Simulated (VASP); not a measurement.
Set up this calculation in VASP 6.6.1, as the native input.

- Task: single point
- Functional: PBE
- Potentials or basis: VASP PAW PBE potentials, release 64 (Ti_sv, O)
- Cutoff: 600 eV
- k mesh: 8 × 8 × 8
- Occupations: gaussian, width 0.05 eV
- Spin: no spin polarisation
- Hubbard terms: Ti d U = 4.0 eV
- Dipole correction: no
- Further INCAR settings: ALGO = Normal; EDIFF = 1e-06; NBANDS = 33

The structure of TiO2 lies in POSCAR:

```
TiO2
1.0
   -1.9088507715      1.9088507715      4.4977000000
    1.9088507715     -1.9088507715      4.4977000000
    1.9088507715      1.9088507715     -4.4977000000
Ti O
2 4
Direct
    0.0000000000      0.0000000000      0.0000000000
    0.7500000000      0.2500000000      0.5000000000
    0.2052682436      0.2052682436      0.0000000000
    0.9552682436      0.4552682436      0.5000000000
    0.5447317564      0.0447317564      0.5000000000
    0.7947317564      0.7947317564      0.0000000000
```

The input as run:

INCAR

```
SYSTEM = TiO2
PREC     = Accurate       ! precision mode
ENCUT    = 600            ! plane-wave cutoff, eV
EDIFF    = 1E-6           ! SCF threshold, eV
ISMEAR   = 0              ! smearing method
SIGMA    = 0.05           ! smearing width, eV
LREAL    = .FALSE.        ! projectors in reciprocal space
LASPH    = .TRUE.         ! aspherical terms in the spheres
NELM     = 200            ! most SCF steps
ALGO     = Normal         ! electronic algorithm
ISIF     = 2              ! what is computed and relaxed
LWAVE    = .FALSE.        ! write WAVECAR
LCHARG   = .FALSE.        ! write CHGCAR
LMAXMIX  = 4              ! l up to which the mixer works
LDAU     = .TRUE.         ! DFT+U
LDAUTYPE = 2            
LDAUL    = 2 -1           ! shell
LDAUU    = 4 0            ! U, eV
LDAUJ    = 0 0          
LDAUPRINT= 1            
GGA      = PE             ! functional
NBANDS   = 33             ! bands
GGA_COMPAT= .FALSE.
```

KPOINTS

```
regular mesh
0
G
  8 8 8
  0 0 0
```

Potentials or basis: VASP PAW PBE potentials, release 64 (Ti_sv, O).

Run with:

```console
$ cat potpaw_PBE.64/Ti_sv/POTCAR potpaw_PBE.64/O/POTCAR > POTCAR
$ mpirun -np 1 vasp_std > vasp.out
```

It gave:

```
Pressure               : 29.1 GPa
Largest force          : 2.556 eV/Å
Band gap on the k mesh : 2.92 eV (least direct gap 3.17 eV)
```

Caveat: the stress differs along the axes, from 17 to 53 GPa; forces of over 1 eV/Å act on the atoms, so gaps and moduli don't describe the material at rest.

Wall time 3.7 min on 1 thread of Oxide Virtual Turin-like Processor, on a shared host, peak memory 0.29 GiB.
